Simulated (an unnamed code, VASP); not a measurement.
Given: the input of a run of VASP 6.6.1 on AgI.

Contents of POSCAR:

```
AgI
1.0
    4.6504016635      0.0000000000      0.0000000000
   -2.3252008318      4.0273659785      0.0000000000
    0.0000000000      0.0000000000      7.6189587167
I Ag
2 2
Direct
    0.3333333333      0.6666666667      0.5000000000
    0.6666666667      0.3333333333      0.0000000000
    0.3333333333      0.6666666667      0.1300000000
    0.6666666667      0.3333333333      0.6300000000
```

INCAR.step1

```
PREC     = Accurate       # precision mode
ENCUT    = 550            # plane-wave cutoff, eV
ISMEAR   = -1             # smearing method
SIGMA    = 0.05           # smearing width, eV
LREAL    = F              # projectors in reciprocal space
LASPH    = T              # aspherical terms in the spheres
NELM     = 120            # most SCF steps
NBANDS   = 26             # bands
GGA      = PE             # functional
ALGO     = Normal         # electronic algorithm
EDIFF    = 1E-5           # SCF threshold, eV
LWAVE    = T              # write WAVECAR
LCHARG   = F              # write CHGCAR
GGA_COMPAT= F
```

File INCAR.step2:

```
PREC     = Accurate       # precision mode
ENCUT    = 550            # plane-wave cutoff, eV
EDIFF    = 1E-6           # SCF threshold, eV
ISMEAR   = -1             # smearing method
SIGMA    = 0.05           # smearing width, eV
LREAL    = F              # projectors in reciprocal space
LASPH    = T              # aspherical terms in the spheres
NELM     = 120            # most SCF steps
ALGO     = Normal         # electronic algorithm
ISIF     = 2              # what is computed and relaxed
LWAVE    = F              # write WAVECAR
LCHARG   = F              # write CHGCAR
METAGGA  = R2SCAN         # meta-GGA
LMIXTAU  = T            
NBANDS   = 26             # bands
ISTART   = 1            
GGA_COMPAT= F
```

The input KPOINTS:

```
Automatic mesh
0
Gamma
  7 7 4
```

Potentials or basis: VASP PAW PBE potentials, release 64 (I, Ag).

Command:

```bash
$ cat potpaw_PBE.64/I/POTCAR potpaw_PBE.64/Ag/POTCAR > POTCAR
$ cp INCAR.step1 INCAR
$ mpirun -np 1 vasp_std > vasp.out
$ cp INCAR.step2 INCAR
$ mpirun -np 1 vasp_std > vasp.out
```

Question: Set up the same calculation for the unnamed code. Potentials there: unnamed-code PAW.

Answer: As run (the cutoff follows the program's own potentials):

The input input.yaml:

```yaml
crystal:
  lattice:
    - [4.6504016635, 0.0, 0.0]
    - [-2.3252008318, 4.0273659785, 0.0]
    - [0.0, 0.0, 7.6189587167]
  atoms:
    - { symbol: I, position: [0.3333333333, 0.6666666667, 0.5] }
    - { symbol: I, position: [0.6666666667, 0.3333333333, 0.0] }
    - { symbol: Ag, position: [0.3333333333, 0.6666666667, 0.13] }
    - { symbol: Ag, position: [0.6666666667, 0.3333333333, 0.63] }
hamiltonian:
  xc: r2scan
  pseudopotentials: { kind: paw }
kpoints:
  mp_grid: { grid: [7, 7, 4] }
scf:
  occupations: { method: fermi_dirac, width: 0.05 }
output:
  forces: true
  stress: true
  eigenvalues: true
```

Potentials or basis: unnamed-code PAW.

Run with:

```console
$ dft run input.yaml --threads 2 --pin off --max-ram 5632MiB --backend cpu --events-out ev --progress --plain --runs-dir out
```

Both were run:

|  | VASP | unnamed code | unnamed code less VASP |
| --- | --- | --- | --- |
| gap on the k mesh at the Fermi level (eV) | 1.84 | 1.87 | +0.032 |
| least direct gap on the mesh (eV) | 1.84 | 1.87 | +0.032 |
| pressure (GPa) | -0.2 | -0.1 | +0.11 |
| traceless stress, the component that is largest in VASP (GPa) | 0.29 | 0.29 | +0.008 |
| rms of the force components (eV/Å) | 0.039 | 0.040 | +0.0009 |

VASP's potentials were made for PBE, not for r2SCAN. Atom by atom the forces differ by 0.001 eV/Å (rms over components). VASP's potentials hold 36 valence electrons a cell and the unnamed code's 72, so a difference there can come from the potentials and not from the codes.

Neither program's run includes spin-orbit coupling. Noted on the unnamed code's run: odd divisions of the mesh miss points on the zone boundary, where band edges often lie, so the gap on the mesh can be too wide.

Cost of the runs:

- unnamed code: 16 s of wall time on 2 threads of an Intel Xeon at 2.7 GHz, started by `dft run input.yaml --threads 2 --pin off --max-ram 5632MiB --backend cpu --events-out ev --progress --plain --runs-dir out`.

Each run was timed once on a host shared with other jobs, which can slow it. A run may also have computed things that aren't shown. The unnamed code was a development build.
